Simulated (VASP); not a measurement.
Here is a VASP 6.6.1 calculation.

INCAR

```
SYSTEM = MnFe2N2
ALGO     = Normal         ! electronic algorithm
EDIFF    = 1E-6           ! SCF threshold, eV
ENCUT    = 520            ! plane-wave cutoff, eV
GGA      = PE             ! functional
ISIF     = 2              ! what is computed and relaxed
ISMEAR   = 0              ! smearing method
ISPIN    = 2              ! spin polarisation
LASPH    = .TRUE.         ! aspherical terms in the spheres
LCHARG   = .TRUE.         ! write CHGCAR
LELF     = .TRUE.         ! ELF
LMAXMIX  = 4              ! l up to which the mixer works
LORBIT   = 11             ! projections on sites
LREAL    = .FALSE.        ! projectors in reciprocal space
LVHAR    = .TRUE.       
LWAVE    = .FALSE.        ! write WAVECAR
MAGMOM   = 0.5 0 0 0 0    ! initial moments
NBANDS   = 32             ! bands
NELM     = 150            ! most SCF steps
PREC     = Accurate       ! precision mode
SIGMA    = 0.1            ! smearing width, eV
```

The input KPOINTS:

```
k-points
0
G
  12 12 6
  0 0 0
```

Contents of POSCAR:

```
MnFe2N2
1.0
    2.8941413859      0.0000000000      0.0000000000
   -1.4470706929      2.5063999623      0.0000000000
    0.0000000000      0.0000000000      6.2943681112
Mn Fe N
1 2 2
Direct
    0.0000000000      0.0000000000      0.5000000000
    0.6666666667      0.3333333333      0.1671980000
    0.3333333333      0.6666666667      0.8328020000
    0.6666666667      0.3333333333      0.7068130000
    0.3333333333      0.6666666667      0.2931870000
```

Potentials or basis: VASP PAW PBE potentials, release 64 (Mn_pv, Fe, N).

Run with:

```console
$ cat potpaw_PBE.64/Mn_pv/POTCAR potpaw_PBE.64/Fe/POTCAR potpaw_PBE.64/N/POTCAR > POTCAR
$ mpirun -np 1 vasp_std > vasp.out
```

(1) Estimate the largest force.

(2) What does it give for the site moments?

Results:

(1) 0.495 eV/Å.

(2) Mn -0.12; Fe +0.26; N -0.01 μB.

Run time: the PBE single point behind this (5 atoms in its input) took 8.2 min on one MPI rank of Intel Xeon Platinum 8259CL (Skylake/Cascade Lake). The host was shared with other jobs, which can slow a run.
